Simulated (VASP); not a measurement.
# GaAs (F-43m) in VASP: a series of runs, part 2 of 2

VASP 6.6.1. Earlier steps stand in the parts before.

**5. Single point, PBE**

Contents of INCAR:

```
  PREC = Accurate
  ENCUT = 500
  EDIFF = 1E-6
  ISMEAR = 0
  SIGMA = 0.01
  LREAL = False
  LASPH = True
  NELM = 120
  ALGO = Normal
  ISIF = 2
  LWAVE = False
  LCHARG = False
  GGA = PE
  NBANDS = 16
  GGA_COMPAT = False
```

Contents of KPOINTS:

```
Automatic mesh
0
Gamma
  16 16 16
```

Contents of POSCAR:

```
GaAs
1.0
    0.0000000000      2.8330831919      2.8330831919
    2.8330831919      0.0000000000      2.8330831919
    2.8330831919      2.8330831919      0.0000000000
Ga As
1 1
Direct
    0.0000000000      0.0000000000      0.0000000000
    0.2500000000      0.2500000000      0.2500000000
```

Potentials or basis: VASP PAW PBE potentials, release 64 (Ga_d, As).

Command:

```
$ cat potpaw_PBE.64/Ga_d/POTCAR potpaw_PBE.64/As/POTCAR > POTCAR
$ mpirun -np 1 vasp_std > vasp.out
```

OUTCAR:

```text
PREC = Accurate
   ENCUT = 500
   EDIFF = 1E-6
   ISMEAR = 0
   LREAL = False
   LASPH = True
   NELM = 120
   ISIF = 2
   GGA = PE

 ion  position               nearest neighbor table
   1  0.000  0.000  0.000-   2 2.45   2 2.45   2 2.45   2 2.45
   2  0.250  0.250  0.250-   1 2.45   1 2.45   1 2.45   1 2.45

  LATTYP: Found a face centered cubic cell.
 ALAT       =     5.6661663838

  Lattice vectors:

 A1 = (   0.0000000000,   2.8330831919,   2.8330831919)
 A2 = (   2.8330831919,   0.0000000000,   2.8330831919)
 A3 = (   2.8330831919,   2.8330831919,   0.0000000000)

Analysis of symmetry for initial positions (statically):
=====================================================================
 Subroutine PRICEL returns:
 Original cell was already a primitive cell.

 Routine SETGRP: Setting up the symmetry group for a
 face centered cubic supercell.

 Subroutine GETGRP returns: Found 24 space group operations
 (whereof 24 operations were pure point group operations)
 out of a pool of 48 trial point group operations.

The static configuration has the point symmetry T_d .

Analysis of symmetry for dynamics (positions and initial velocities):
=====================================================================
 Subroutine PRICEL returns:
 Original cell was already a primitive cell.

 Routine SETGRP: Setting up the symmetry group for a
 face centered cubic supercell.

 Subroutine GETGRP returns: Found 24 space group operations
 (whereof 24 operations were pure point group operations)
 out of a pool of 48 trial point group operations.

The dynamic configuration has the point symmetry T_d .

 Subroutine INISYM returns: Found 24 space group operations
 (whereof 24 operations are pure point group operations),
 and found     1 'primitive' translations

----------------------------------------------------------------------------------------

                                     Primitive cell

  volume of cell :      45.4787

  direct lattice vectors                    reciprocal lattice vectors
     0.000000000  2.833083192  2.833083192    -0.176486169  0.176486169  0.176486169
     2.833083192  0.000000000  2.833083192     0.176486169 -0.176486169  0.176486169
     2.833083192  2.833083192  0.000000000     0.176486169  0.176486169 -0.176486169

  length of vectors
     4.006584673  4.006584673  4.006584673     0.305683012  0.305683012  0.305683012

  position of ions in fractional coordinates (direct lattice)
     0.000000000  0.000000000  0.000000000
     0.250000000  0.250000000  0.250000000

  ion indices of the primitive-cell ions
   primitive index   ion index
                 1           1
                 2           2

----------------------------------------------------------------------------------------

 KPOINTS: Automatic mesh

Automatic generation of k-mesh.
 Grid dimensions read from file:
 generate k-points for:   16   16   16

 Generating k-lattice:

  Cartesian coordinates                     Fractional coordinates (reciprocal lattice)
    -0.011030386  0.011030386  0.011030386     0.062500000  0.000000000  0.000000000
     0.011030386 -0.011030386  0.011030386     0.000000000  0.062500000  0.000000000
     0.011030386  0.011030386 -0.011030386     0.000000000  0.000000000  0.062500000

  Length of vectors
     0.019105188  0.019105188  0.019105188

  Shift w.r.t. Gamma in fractional coordinates (k-lattice)
     0.000000000  0.000000000  0.000000000

 Subroutine IBZKPT returns following result:
 ===========================================

 Found    145 irreducible k-points:

 Following reciprocal coordinates:
            Coordinates               Weight
  0.000000  0.000000  0.000000      1.000000
  0.062500  0.000000  0.000000      8.000000
  0.125000  0.000000  0.000000      8.000000
  0.187500  0.000000  0.000000      8.000000
  0.250000  0.000000  0.000000      8.000000
  0.312500  0.000000  0.000000      8.000000
[... 16 lines left out ...]
 -0.125000  0.062500  0.000000     24.000000
 -0.062500  0.062500  0.000000     12.000000
 [... further k-points ...]
   k-points           NKPTS =    145   k-points in BZ     NKDIM =    145   number of bands    NBANDS=     16
   number of dos      NEDOS =    301   number of ions     NIONS =      2
   total plane-waves  NPLWV =  27000
   dimension x,y,z NGX =    30 NGY =   30 NGZ =   30
   dimension x,y,z NGXF=    60 NGYF=   60 NGZF=   60
   ions per type =               1   1
   NGX,Y,Z   is equivalent  to a cutoff of  12.45, 12.45, 12.45 a.u.
   NGXF,Y,Z  is equivalent  to a cutoff of  24.90, 24.90, 24.90 a.u.
 SYSTEM =  unknown system
   PREC   = accura    normal or accurate (medium, high low for compatibility)
   ISTART =      0    job   : 0-new  1-cont  2-samecut
   ICHARG =      2    charge: 1-file 2-atom 10-const
   ISPIN  =      1    spin polarized calculation?
   LNONCOLLINEAR =      F non collinear calculations
   LSORBIT =      F    spin-orbit coupling
   LASPH  =      T    aspherical Exc in radial PAW
   ENCUT  =  500.0 eV  36.75 Ry    6.06 a.u.   7.30  7.30  7.30*2*pi/ulx,y,z
   NELM   =    120;   NELMIN=  2; NELMDL= -5     # of ELM steps
   EDIFF  = 0.1E-05   stopping-criterion for ELM
   LREAL  =      F    real-space projection
   EDIFFG = 0.1E-04   stopping-criterion for IOM
   NSW    =      0    number of steps for IOM
   IBRION =     -1    ionic relax: 0-MD 1-quasi-New 2-CG
   NFREE  =      0    steps in history (QN), initial steepest desc. (CG)
   ISIF   =      2    stress and relaxation
   ISYM   =      2    0-nonsym 1-usesym 2-fastsym
   POTIM  = 0.5000    time-step for ionic-motion
   TEBEG  =    0.0;   TEEND  =   0.0 temperature during run
   PSTRESS=    0.0 pullay stress
   NELECT =      18.0000    total number of electrons
   NUPDOWN=      -1.0000    fix difference up-down
   EMIN   =  10.00;   EMAX   =-10.00  energy-range for DOS
   EFERMI =   0.00;   METHOD = LEGACY
   ISMEAR =     0;   SIGMA  =   0.01  broadening in eV -4-tet -1-fermi 0-gaus
   EFERMI_NEDOS =   21; number of points for ismear=-14 and -15
   IALGO  =     38    algorithm
   IMIX   =      4    mixing-type and parameters
     AMIX     =   0.40;   BMIX     =  1.00
     AMIX_MAG =   1.60;   BMIX_MAG =  1.00
  volume/ion in A,a.u.               =      22.74       153.45
  Fermi-wavevector in a.u.,A,eV,Ry     =   1.201978  2.271408 19.657016  1.444750
  Thomas-Fermi vector in A             =   2.337772
   LORBIT       =      0    0 simple, 1 ext, 2 COOP (PROOUT), +10 PAW based schemes
   GGA     = PE    functional components
   LHFCALC =     F    Hartree Fock is set to
   AEXX    =    0.0000 exact exchange contribution
   IVDW    =     0    specifies the selected vdW correction
   LEPSILON=     F    determine dielectric tensor
   LRPA    =     F    only Hartree local field effects (RPA)
 non-spin polarized calculation
 Gauss-broadening in eV      SIGMA  =   0.01
  energy-cutoff  :      500.00
  volume of cell :       45.48
 maximum number of plane-waves:      1179
 NGX is ok and might be reduce to    30
   NGX = 15   NGY = 15   NGZ = 15

 number of electron      17.9999990 magnetization

 Free energy of the ion-electron system (eV)
  ---------------------------------------------------
  ext. energy  EPLUGINS =         0.00000000
  ---------------------------------------------------
  free energy    TOTEN  =        -8.25807638 eV

  energy without entropy =       -8.25807638  energy(sigma->0) =       -8.25807638

 E-fermi :   3.9779     XC(G=0):  -9.5590

 val. band max:        3.8684647856   @ k =   0.0000   0.0000   0.0000
 cond. band min:       4.3395554644   @ k =   0.0000   0.0000   0.0000
 fundamental gap:      0.4710906788
 Fermi energy:         3.9778960171

 k-point     1 :       0.0000    0.0000    0.0000
  band No.  band energies     occupation
      1     -10.9248      2.00000
      2     -10.9248      2.00000
      3     -10.9248      2.00000
      4     -10.8472      2.00000
      5     -10.8472      2.00000
      6      -8.8097      2.00000
[... 8 lines left out ...]
     15      13.9757      0.00000
     16      13.9757      0.00000

 k-point     2 :       0.0625    0.0000    0.0000
  band No.  band energies     occupation
      1     -10.9283      2.00000
      2     -10.9239      2.00000
      3     -10.9239      2.00000
      4     -10.8472      2.00000
      5     -10.8472      2.00000
      6      -8.7640      2.00000
[... 8 lines left out ...]
     15      13.6235      0.00000
     16      13.6235      0.00000
[... 387 lines left out ...]
      5     -10.8464      2.00000
      6      -8.5258      2.00000
[... 8 lines left out ...]
     15      12.7500      0.00000
     16      13.2433      0.00000

 k-point    24 :      -0.0625    0.0625    0.0000
  band No.  band energies     occupation
      1     -10.9342      2.00000
      2     -10.9229      2.00000
      3     -10.9215      2.00000
      4     -10.8479      2.00000
      5     -10.8468      2.00000
      6      -8.6885      2.00000
[... 8 lines left out ...]
     15      13.0090      0.00000
     16      13.5103      0.00000

 [... further k-points ...]
[... 5 lines left out ...]
  --------------------------------------------------------------------------------------
  -------------------------------------------------------------------------------------
  Total        0.8433788      0.8433788      0.8433788      0.0000000      0.0000000      0.0000000
  in kB       29.7115478     29.7115478     29.7115478      0.0000000      0.0000000      0.0000000
  external PRESSURE =      29.7115478 kB  Pullay stress =       0.0000000 kB

 VOLUME and BASIS-vectors are now :
 -----------------------------------------------------------------------------
  energy-cutoff  :      500.00
  volume of cell :       45.48
      direct lattice vectors                 reciprocal lattice vectors
     0.000000000  2.833083192  2.833083192    -0.176486169  0.176486169  0.176486169
     2.833083192  0.000000000  2.833083192     0.176486169 -0.176486169  0.176486169
     2.833083192  2.833083192  0.000000000     0.176486169  0.176486169 -0.176486169

 POSITION                                       TOTAL-FORCE (eV/Angst)
 -----------------------------------------------------------------------------------
      0.00000      0.00000      0.00000         0.000000      0.000000      0.000000
      1.41654      1.41654      1.41654        -0.000000     -0.000000     -0.000000
 -----------------------------------------------------------------------------------
    total drift:                               -0.000000     -0.000000      0.000000

  FREE ENERGIE OF THE ION-ELECTRON SYSTEM (eV)
  ---------------------------------------------------
  free  energy   TOTEN  =        -8.2580763791 eV

  energy  without entropy=       -8.2580763791  energy(sigma->0) =       -8.25807638
```

OSZICAR:

```text
N       E                     dE             d eps       ncg     rms          rms(c)
DAV:   1     0.828353245062E+02    0.82835E+02   -0.88289E+03  4712   0.151E+03
DAV:   2    -0.201548379416E+01   -0.84851E+02   -0.80825E+02  5360   0.304E+02
DAV:   3    -0.832100367711E+01   -0.63055E+01   -0.62863E+01  5568   0.650E+01
DAV:   4    -0.841447194578E+01   -0.93468E-01   -0.93454E-01  5736   0.885E+00
DAV:   5    -0.841581565720E+01   -0.13437E-02   -0.13437E-02  5728   0.956E-01    0.288E+00
DAV:   6    -0.827601123053E+01    0.13980E+00   -0.21031E-01  7120   0.784E+00    0.174E+00
DAV:   7    -0.825674251990E+01    0.19269E-01   -0.62292E-02  5744   0.179E+00    0.560E-01
DAV:   8    -0.825756628193E+01   -0.82376E-03   -0.10158E-02  5576   0.113E+00    0.107E-01
DAV:   9    -0.825796066372E+01   -0.39438E-03   -0.93120E-04  5848   0.357E-01    0.507E-02
DAV:  10    -0.825802589603E+01   -0.65232E-04   -0.70615E-05  6312   0.862E-02    0.275E-02
DAV:  11    -0.825807607362E+01   -0.50178E-04   -0.70438E-05  5264   0.624E-02    0.310E-03
DAV:  12    -0.825807637911E+01   -0.30548E-06   -0.10755E-06  4912   0.149E-02
   1 F= -.82580764E+01 E0= -.82580764E+01  d E =-.405892E-57
```

It took 74 s on 1 thread of Intel Xeon Platinum 8375C at 2.90GHz (Ice Lake), shared host; peak memory 0.24 GiB.

What came out:

| Item | Value |
| --- | --- |
| Free energy | -8.2581 eV |
| Pressure | 3.0 GPa |
| Band gap on the k mesh | 0.47 eV, direct |

**6. Single point, HSE06**

POSCAR is that of step 5.

Contents of INCAR.step1:

```
SYSTEM = GaAs
PREC     = Accurate       ! precision mode
ENCUT    = 400            ! plane-wave cutoff, eV
EDIFF    = 1E-5           ! SCF threshold, eV
ISMEAR   = 0              ! smearing method
SIGMA    = 0.01           ! smearing width, eV
LREAL    = .False.        ! projectors in reciprocal space
LASPH    = .True.         ! aspherical terms in the spheres
NELM     = 120            ! most SCF steps
ALGO     = Normal         ! electronic algorithm
ISIF     = 2              ! what is computed and relaxed
LWAVE    = .True.         ! write WAVECAR
GGA      = PE             ! functional
NBANDS   = 16             ! bands
GGA_COMPAT= .False.
```

Contents of INCAR.step2:

```
SYSTEM = GaAs
PREC     = Accurate       ! precision mode
ENCUT    = 400            ! plane-wave cutoff, eV
EDIFF    = 1E-6           ! SCF threshold, eV
ISMEAR   = 0              ! smearing method
SIGMA    = 0.01           ! smearing width, eV
LREAL    = .False.        ! projectors in reciprocal space
LASPH    = .True.         ! aspherical terms in the spheres
NELM     = 120            ! most SCF steps
ALGO     = Normal         ! electronic algorithm
ISIF     = 2              ! what is computed and relaxed
LWAVE    = .False.        ! write WAVECAR
LCHARG   = .True.         ! write CHGCAR
GGA      = PE             ! functional
LHFCALC  = .True.         ! exact exchange
HFSCREEN = 0.2079         ! screening, 1/A
PRECFOCK = Normal       
LELF     = .True.         ! ELF
LVHAR    = .True.       
ISTART   = 1            
NBANDS   = 16             ! bands
GGA_COMPAT= .False.
```

Contents of KPOINTS:

```
regular mesh
0
Gamma
  4 4 4
  0 0 0
```

Potentials or basis: VASP PAW PBE potentials, release 64 (Ga_d, As).

Command:

```
$ cat potpaw_PBE.64/Ga_d/POTCAR potpaw_PBE.64/As/POTCAR > POTCAR
$ cp INCAR.step1 INCAR
$ mpirun -np 1 vasp_std > vasp.out
$ cp INCAR.step2 INCAR
$ mpirun -np 1 vasp_std > vasp.out
```

Wall time 4.3 min (1 thread of Intel Xeon Platinum 8375C at 2.90GHz (Ice Lake), shared host); peak memory 0.26 GiB.

The run converged. Its results:

- Free energy: -9.7111 eV
- Pressure: 0.5 GPa
- Band gap on the k mesh: 1.41 eV, direct

Levels at points of the mesh, in eV from the valence-band top:
```csv
k point,band 7,band 8,band 9,band 10,band 11,band 12
"(0.00, 0.00, 0.00)",0.00,0.00,0.00,1.41,4.55,4.55
"(0.50, 0.00, 0.00)",-7.15,-1.22,-1.22,1.78,5.46,5.46
"(0.50, 0.50, 0.00)",-7.33,-2.87,-2.87,2.10,2.36,11.47
```

Caveat: the k points lie up to 0.48 Å⁻¹ apart; the PAW data sets were made with another functional, which shifts forces and pressure a little. A k mesh can miss the band edges.

**7. The runs side by side**

```tsv
level	k mesh	cutoff (eV)	grid for exact exchange (PRECFOCK)	screening parameter	gap on the mesh (eV)	pressure (GPa)
PBE	8 × 8 × 8	500	-	-	0.47	2.9
PBE	10 × 10 × 10	500	-	-	0.47	3.0
PBE	12 × 12 × 12	500	-	-	0.47	3.0
PBE	16 × 16 × 16	500	-	-	0.47	3.0
HSE06	4 × 4 × 4	400	Normal	0.2079 1/Å	1.41	0.5
```

Alike in all rows: task single point; potentials or basis VASP PAW PBE potentials, release 64 (Ga_d, As); no spin polarisation; cell as given; smearing gaussian 0.01 eV.

Caveats: some runs use coarse meshes; the PAW data sets were made with another functional, which shifts forces and pressure a little (some runs).

Total energies depend on the potentials used, so only differences within one code and one set of settings carry meaning.

**8. Against experiment**

Step 2. A measured gap of GaAs is 1.418 eV (direct; 300 K; “Evidence of valence band perturbations in GaAsN/GaAs(001): A combined variable-angle spectroscopic ellipsometry and modulated photoreflectance investigation”, 2008, arxiv:0805.2212); the calculated 0.47 eV misses it by -0.95 eV. 3 values of this kind are on record (1.412 to 1.51 eV); this one was drawn at random among those near their median, those with a stated uncertainty first. Spin-orbit coupling on As, Ga is left out. The value is that of PBE, without temperature or zero-point motion. Semilocal functionals fall short of measured gaps as a rule.

Step 3. A measured gap of GaAs is 1.418 eV (direct; 300 K; “Evidence of valence band perturbations in GaAsN/GaAs(001): A combined variable-angle spectroscopic ellipsometry and modulated photoreflectance investigation”, 2008, arxiv:0805.2212); the calculated 0.47 eV misses it by -0.95 eV. 3 values of this kind are on record (1.412 to 1.51 eV); this one was drawn at random among those near their median, those with a stated uncertainty first. Spin-orbit coupling on As, Ga is left out. The value is that of PBE, without temperature or zero-point motion. Semilocal functionals fall short of measured gaps as a rule.

Step 4. Measured gap of GaAs: 1.418 eV (direct; 300 K; “Evidence of valence band perturbations in GaAsN/GaAs(001): A combined variable-angle spectroscopic ellipsometry and modulated photoreflectance investigation”, 2008, arxiv:0805.2212). This calculation gives 0.47 eV (-0.95 eV). 3 values of this kind are on record (1.412 to 1.51 eV); this one was drawn at random among those near their median, those with a stated uncertainty first. Spin-orbit coupling on As, Ga is left out. The value is that of PBE, without temperature or zero-point motion. Semilocal functionals fall short of measured gaps as a rule.

Step 5. A measured gap of GaAs is 1.418 eV (direct; 300 K; “Evidence of valence band perturbations in GaAsN/GaAs(001): A combined variable-angle spectroscopic ellipsometry and modulated photoreflectance investigation”, 2008, arxiv:0805.2212); the calculated 0.47 eV misses it by -0.95 eV. 3 values of this kind are on record (1.412 to 1.51 eV); this one was drawn at random among those near their median, those with a stated uncertainty first. Spin-orbit coupling on As, Ga is left out. The value is that of PBE, without temperature or zero-point motion. Semilocal functionals fall short of measured gaps as a rule.
